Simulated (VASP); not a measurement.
# Cr (I4/mmm) in VASP: notebook, part 2 of 2

VASP 6.6.1.

## (7) Single point, PBEsol (strain +0.025 along x and y, -0.050 along z)

Contents of INCAR:

```
SYSTEM = Cr
PREC     = Accurate       ! precision mode
ENCUT    = 520            ! plane-wave cutoff, eV
EDIFF    = 1E-6           ! SCF threshold, eV
ISMEAR   = 0              ! smearing method
SIGMA    = 0.15           ! smearing width, eV
LREAL    = .FALSE.        ! projectors in reciprocal space
LASPH    = .TRUE.         ! aspherical terms in the spheres
NELM     = 60             ! most SCF steps
ALGO     = Fast           ! electronic algorithm
ISIF     = 2              ! what is computed and relaxed
LWAVE    = .FALSE.        ! write WAVECAR
LCHARG   = .FALSE.        ! write CHGCAR
GGA      = PS             ! functional
NBANDS   = 12             ! bands
```

Contents of KPOINTS:

```
regular mesh
0
G
  24 24 24
  0 0 0
```

Contents of POSCAR:

```
Cr
1.0
   -1.4779987500      1.4779987500      1.3698525000
    1.4779987500     -1.4779987500      1.3698525000
    1.4779987500      1.4779987500     -1.3698525000
Cr
1
Direct
    0.0000000000      0.0000000000      0.0000000000
```

Potentials or basis: VASP PAW PBE potentials, release 64 (Cr_pv).

On the command line:

```bash
> cat potpaw_PBE.64/Cr_pv/POTCAR > POTCAR
> mpirun -np 1 vasp_std > vasp.out
```

OUTCAR:

```text
SYSTEM = Cr
   PREC = Accurate
   ENCUT = 520
   EDIFF = 1E-6
   ISMEAR = 0
   LREAL = .FALSE.
   LASPH = .TRUE.
   NELM = 60
   ISIF = 2
   GGA = PS

 ion  position               nearest neighbor table
   1  0.000  0.000  0.000-

  LATTYP: Found a body centered tetragonal cell.
 ALAT       =     2.9559975000
 C/A-ratio  =     0.9268292683

  Lattice vectors:

 A1 = (  -1.4779987500,   1.4779987500,   1.3698525000)
 A2 = (   1.4779987500,  -1.4779987500,   1.3698525000)
 A3 = (   1.4779987500,   1.4779987500,  -1.3698525000)

Analysis of symmetry for initial positions (statically):
=====================================================================
 Subroutine PRICEL returns:
 Original cell was already a primitive cell.

 Routine SETGRP: Setting up the symmetry group for a
 body centered tetragonal supercell.

 Subroutine GETGRP returns: Found 16 space group operations
 (whereof 16 operations were pure point group operations)
 out of a pool of 16 trial point group operations.

The static configuration has the point symmetry D_4h.

Analysis of symmetry for dynamics (positions and initial velocities):
[... 161 lines left out ...]
 cond. band min:      10.3264894804   @ k =  -0.2083   0.2917   0.1667
 fundamental gap:      0.0008325344
 Fermi energy:        10.3257556230

 k-point     1 :       0.0000    0.0000    0.0000
  band No.  band energies     occupation
      1     -32.3101      2.00000
      2     -32.3101      2.00000
      3     -32.2611      2.00000
      4       2.5746      2.00000
      5       9.0767      2.00000
      6       9.7121      2.00000
      7       9.7121      2.00000
      8      11.0257      0.00000
      9      11.6771      0.00000
     10      17.4026      0.00000
     11      31.7807      0.00000
     12      31.7807      0.00000
[... 331 lines left out ...]
 k-point    24 :       0.4583    0.0417    0.0000
  band No.  band energies     occupation
      1     -33.1051      2.00000
      2     -32.5849      2.00000
      3     -32.3255      2.00000
      4       6.0808      2.00000
      5       7.7878      2.00000
      6      11.0857      0.00000
      7      11.5418      0.00000
      8      12.1843      0.00000
      9      13.2233      0.00000
     10      17.3992      0.00000
     11      20.1692      0.00000
     12      26.7506      0.00000

 [... further k-points ...]
[... 5 lines left out ...]
  --------------------------------------------------------------------------------------
  -------------------------------------------------------------------------------------
  Total       -1.8563861     -1.8563861     -0.0415777     -0.0000000      0.0000000      0.0000000
  in kB     -248.4831648   -248.4831648     -5.5653066     -0.0000000      0.0000000      0.0000000
  external PRESSURE =    -167.5105454 kB  Pullay stress =       0.0000000 kB

 VOLUME and BASIS-vectors are now :
 -----------------------------------------------------------------------------
  energy-cutoff  :      520.00
  volume of cell :       11.97
      direct lattice vectors                 reciprocal lattice vectors
    -1.477998750  1.477998750  1.369852500     0.000000000  0.338295279  0.365002801
     1.477998750 -1.477998750  1.369852500     0.338295279  0.000000000  0.365002801
     1.477998750  1.477998750 -1.369852500     0.338295279  0.338295279  0.000000000

 POSITION                                       TOTAL-FORCE (eV/Angst)
 -----------------------------------------------------------------------------------
      0.00000      0.00000      0.00000         0.000000     -0.000000     -0.000000
 -----------------------------------------------------------------------------------
    total drift:                                0.000000     -0.000000     -0.000000

  FREE ENERGIE OF THE ION-ELECTRON SYSTEM (eV)
  ---------------------------------------------------
  free  energy   TOTEN  =       -10.1506687677 eV

  energy  without entropy=      -10.1416512049  energy(sigma->0) =      -10.14615999
```

OSZICAR:

```text
N       E                     dE             d eps       ncg     rms          rms(c)
DAV:   1     0.795519790688E+02    0.79552E+02   -0.71073E+03 25712   0.119E+03
DAV:   2    -0.108583649178E+02   -0.90410E+02   -0.87187E+02 26020   0.296E+02
DAV:   3    -0.120852905763E+02   -0.12269E+01   -0.12188E+01 28420   0.413E+01
DAV:   4    -0.120917867098E+02   -0.64961E-02   -0.64959E-02 27304   0.301E+00
DAV:   5    -0.120918652823E+02   -0.78572E-04   -0.78571E-04 28080   0.306E-01    0.133E+01
RMM:   6    -0.101827959527E+02    0.19091E+01   -0.49502E+00 27269   0.261E+01    0.225E+00
RMM:   7    -0.101630681814E+02    0.19728E-01   -0.90288E-02 28609   0.366E+00    0.115E+00
RMM:   8    -0.101516555233E+02    0.11413E-01   -0.12610E-02 29806   0.116E+00    0.283E-01
RMM:   9    -0.101506425548E+02    0.10130E-02   -0.31541E-03 29175   0.727E-01    0.366E-02
RMM:  10    -0.101506707343E+02   -0.28179E-04   -0.21652E-04 30119   0.219E-01    0.112E-02
RMM:  11    -0.101506694869E+02    0.12474E-05   -0.22093E-05 30272   0.688E-02    0.329E-03
RMM:  12    -0.101506687677E+02    0.71919E-06   -0.44132E-06 22109   0.283E-02
   1 F= -.10150669E+02 E0= -.10146160E+02  d E =-.901756E-02
```

stdout:

```text
POSCAR found type information on POSCAR Cr
 POSCAR found :  1 types and       1 ions
 scaLAPACK will be used
 -----------------------------------------------------------------------------
|                                                                             |
|                                                                             |
|     You enforced a specific xc type in the INCAR file but a different       |
|     I HOPE YOU KNOW WHAT YOU ARE DOING!                                     |
|                                                                             |
 -----------------------------------------------------------------------------

 LDA part: xc-table for (Slater+PW92), standard interpolation
 POSCAR, INCAR and KPOINTS ok, starting setup
 FFT: planning ... GRIDC
 FFT: planning ... GRID_SOFT
 FFT: planning ... GRID
 WAVECAR not read
 entering main loop
WARNING in EDDRMM: call to ZHEGV failed, returncode =   8  4     10
WARNING in EDDRMM: call to ZHEGV failed, returncode =   8  4     10
```

Wall time 2.6 min (1 thread of Intel Xeon Platinum 8375C at 2.90GHz (Ice Lake), shared host); peak memory 0.25 GiB.

Results:

```yaml
Free_energy: -10.1507 eV
Pressure: -16.8 GPa
Band_gap_on_the_k_mesh: zero (band 6 reaches 12.64 eV, above the bottom of band 7 at 9.51 eV)
```

Caveat: the cell differs from its parent crystal (strain +0.025 along x and y, -0.050 along z); the PAW data sets were made with another functional, which shifts forces and pressure a little; the run has no spin polarisation.

## (8) Summary

```tsv
cell	gap on the mesh (eV)	pressure (GPa)
a = 2.542 Å, angles 106.9, 106.9, 114.8°, 1 atom	none	-25.0
a = 2.561 Å, angles 107.5, 107.5, 113.4°, 1 atom	none	-29.6
a = 2.437 Å, angles 111.6, 111.6, 105.3°, 1 atom	none	1.9
a = 2.459 Å, angles 112.3, 112.3, 104.0°, 1 atom	none	-3.8
a = 2.499 Å, angles 111.5, 111.5, 105.4°, 1 atom	none	-16.9
a = 2.499 Å, angles 107.5, 107.5, 113.5°, 1 atom	none	-16.8
```

Alike in all rows: task single point; level PBEsol; potentials or basis VASP PAW PBE potentials, release 64 (Cr_pv); no spin polarisation; k mesh 24 × 24 × 24; cutoff (eV) 520; smearing gaussian 0.15 eV.

Caveats: the PAW data sets were made with another functional, which shifts forces and pressure a little; the run has no spin polarisation.

Absolute energies hang on the potentials; compare differences alone.
